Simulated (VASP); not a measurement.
Wanted: the native input for a VASP 6.6.1 run.

```yaml
Task: relaxation of cell and atoms
Functional: PBE
Potentials_or_basis: VASP PAW PBE potentials, release 64 (Al, In_d, P, As)
Cutoff: 500 eV
k_mesh: 12 × 12 × 4
Occupations: gaussian, width 0.1 eV
Spin: no spin polarisation
Dipole_correction: no
Further_INCAR_settings: ALGO = Normal; EDIFF = 1e-07; IBRION = 2; EDIFFG = -0.01; NSW = 100; ISIF = 3
```

The structure of AlInAsP3 lies in POSCAR:

```
AlInAsP3
1.0
    3.4493020387      0.0000000000      0.0000000000
    0.0000000000      3.4493020387      0.0000000000
    0.0000000000      0.0000000000     10.1089387750
Al In P As
1 1 3 1
Direct
    0.0000000000      0.0000000000      0.7780514979
    0.5000000000      0.5000000000      0.5949385095
    0.0000000000      0.0000000000      0.0176170374
    0.5000000000      0.5000000000      0.0415534492
    0.5000000000      0.5000000000      0.2631065372
    0.0000000000      0.0000000000      0.3337517588
```

The cell was generated, and may not be a known phase.

The input as run:

INCAR

```
  PREC = Accurate
  ENCUT = 500
  EDIFF = 1E-7
  ISMEAR = 0
  SIGMA = 0.1
  LREAL = F
  LASPH = T
  NELM = 120
  ALGO = Normal
  ISIF = 3
  LWAVE = F
  LCHARG = F
  GGA = PE
  IBRION = 2
  NSW = 100
  EDIFFG = -0.01
  GGA_COMPAT = F
  NELMIN = 4
```

KPOINTS

```
regular mesh
0
Gamma
  12 12 4
```

Potentials or basis: VASP PAW PBE potentials, release 64 (Al, In_d, P, As).

Run with:

```sh
$ cat potpaw_PBE.64/Al/POTCAR potpaw_PBE.64/In_d/POTCAR potpaw_PBE.64/P/POTCAR potpaw_PBE.64/As/POTCAR > POTCAR
$ mpirun -np 1 vasp_std > vasp.out
```

It gave:

```yaml
Relaxed_volume: 19.92 Å³/atom
Relaxed_cell: a = 3.426 Å, b = 3.426 Å, c = 10.187 Å, α = 90.00°, β = 90.00°, γ = 90.00°
Space_group_after_relaxing_to_0.1_Å: P4mm (No. 99)
Energy_gained_by_relaxing: 4.9 meV/atom
Ionic_steps: 19
Pressure_after_relaxing: 0.0 GPa
Largest_force_after_relaxing: 0.010 eV/Å
Band_gap_on_the_k_mesh: zero (bands 18 and 19 overlap by 2.36 eV)
```

Caveat: spin-orbit coupling is left out, which moves the levels of the heavy elements.

Run time: 29 min on 1 thread of AMD EPYC 7R13 Processor (Zen 3), with other jobs on the host, peak memory 0.4 GiB.
